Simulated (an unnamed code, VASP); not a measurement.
Li: VASP beside the unnamed code

Contents of INCAR:

```
SYSTEM = Li
PREC     = Accurate       ! precision mode
ENCUT    = 520            ! plane-wave cutoff, eV
EDIFF    = 1E-6           ! SCF threshold, eV
ISMEAR   = 0              ! smearing method
SIGMA    = 0.1            ! smearing width, eV
LREAL    = Auto         
LASPH    = .TRUE.         ! aspherical terms in the spheres
NELM     = 60             ! most SCF steps
ALGO     = Normal         ! electronic algorithm
ISIF     = 2              ! what is computed and relaxed
LWAVE    = .FALSE.        ! write WAVECAR
LCHARG   = .TRUE.         ! write CHGCAR
LDIPOL   = .TRUE.       
IDIPOL   = 3            
DIPOL    = 0.5 0.5 0.431
GGA      = PE             ! functional
IVDW     = 12             ! dispersion correction
LELF     = .TRUE.         ! ELF
LVHAR    = .TRUE.       
LVACPOTAV= .TRUE.       
NBANDS   = 38             ! bands
```

The input KPOINTS:

```
regular mesh
0
G
  3 3 1
  0 0 0
```

Contents of POSCAR:

```
Li
1.0
    6.6501031496      0.0000000000      0.0000000000
    0.0000000000      6.6501031496      0.0000000000
    0.0000000000      0.0000000000     24.5536773622
Li
16
Direct
    0.2500000000      0.7500000000      0.3258167761
    0.2500000000      0.2500000000      0.3258167761
    0.7500000000      0.7500000000      0.3258167761
    0.7500000000      0.2500000000      0.3258167761
    0.5000000000      0.5000000000      0.3935266252
    0.5000000000      0.0000000000      0.3935266252
    0.0000000000      0.5000000000      0.3935266252
    0.0000000000      0.0000000000      0.3935266252
    0.7485395388      0.2499663390      0.4633496508
    0.7632952387      0.7496797505      0.4660666516
    0.2503407461      0.2499553268      0.4611959402
    0.2377904970      0.7496785930      0.4651541298
    0.0111183455      0.0104261479      0.5465307817
    0.0113338605      0.4875024387      0.5466358775
    0.4944693804     -0.0023044913      0.5358745445
    0.4947107209      0.5017917930      0.5360235786
```

Input for the unnamed code:

```yaml
crystal:
  lattice:
    - [6.6501031496, 0.0, 0.0]
    - [0.0, 6.6501031496, 0.0]
    - [0.0, 0.0, 24.5536773622]
  atoms:
    - { symbol: Li, position: [0.25, 0.75, 0.3258167761] }
    - { symbol: Li, position: [0.25, 0.25, 0.3258167761] }
    - { symbol: Li, position: [0.75, 0.75, 0.3258167761] }
    - { symbol: Li, position: [0.75, 0.25, 0.3258167761] }
    - { symbol: Li, position: [0.5, 0.5, 0.3935266252] }
    - { symbol: Li, position: [0.5, 0.0, 0.3935266252] }
    - { symbol: Li, position: [0.0, 0.5, 0.3935266252] }
    - { symbol: Li, position: [0.0, 0.0, 0.3935266252] }
    - { symbol: Li, position: [0.7485395388, 0.249966339, 0.4633496508] }
    - { symbol: Li, position: [0.7632952387, 0.7496797505, 0.4660666516] }
    - { symbol: Li, position: [0.2503407461, 0.2499553268, 0.4611959402] }
    - { symbol: Li, position: [0.237790497, 0.749678593, 0.4651541298] }
    - { symbol: Li, position: [0.0111183455, 0.0104261479, 0.5465307817] }
    - { symbol: Li, position: [0.0113338605, 0.4875024387, 0.5466358775] }
    - { symbol: Li, position: [0.4944693804, -0.0023044913, 0.5358745445] }
    - { symbol: Li, position: [0.4947107209, 0.501791793, 0.5360235786] }
basis:
  ecutwfc: 420
kpoints:
  mp_grid: { grid: [3, 3, 1] }
hamiltonian:
  xc: pbe
  dispersion: d3bj
scf:
  occupations: { method: gaussian, width: 0.1 }
output:
  forces: true
  eigenvalues: true
  write_density: true
  volumetric_format: npy
efield:
  axis: 3
  dipole_correction: true
  ramp_width: 0.04
```

Alike in both runs: task single point; functional PBE; dispersion D3(BJ); k mesh 3 × 3 × 1; occupations gaussian, width 0.1 eV; no spin polarisation.

|  | VASP | unnamed code |
| --- | --- | --- |
| version | VASP 6.6.1 | unnamed code |
| potentials or method | VASP PAW PBE potentials, release 64 (Li_sv) | scalar-relativistic, plane waves, PAW |
| plane-wave cutoff (eV) | 520 | 420 |
| valence electrons in the cell | 48 | 48 |

|  | VASP | unnamed code | unnamed code less VASP |
| --- | --- | --- | --- |
| gap on the k mesh at the Fermi level (eV) | none | none | - |
| rms of the force components (eV/Å) | 0.079 | 0.078 | -0.0013 |
| work function, face that differs most (eV) | 3.18 | 3.18 | -0.001 |

Atom by atom the forces differ by 0.003 eV/Å (rms over components). A gap of «none» marks a metal or a gap that the smearing closes.

Noted on VASP's run: the cutoff is under 1.25 times that of the potentials, so the pressure is a little rough.

Time and hardware:

|  | VASP | unnamed code |
| --- | --- | --- |
| wall time | not given | 14 s |
| run on | 1 core | 2 threads |
| processor | Intel Xeon 8259CL | Arm Neoverse V1 |
| launch command | `mpirun -np 1 vasp_std > vasp.out` | `dft run input.yaml --threads 2 --pin off --max-ram 6144MiB --backend cpu --events-out ev --progress --plain --runs-dir out` |

Each run was timed once on a host shared with other jobs, which can slow it. A run may also have computed things that aren't shown. The unnamed code was a development build.
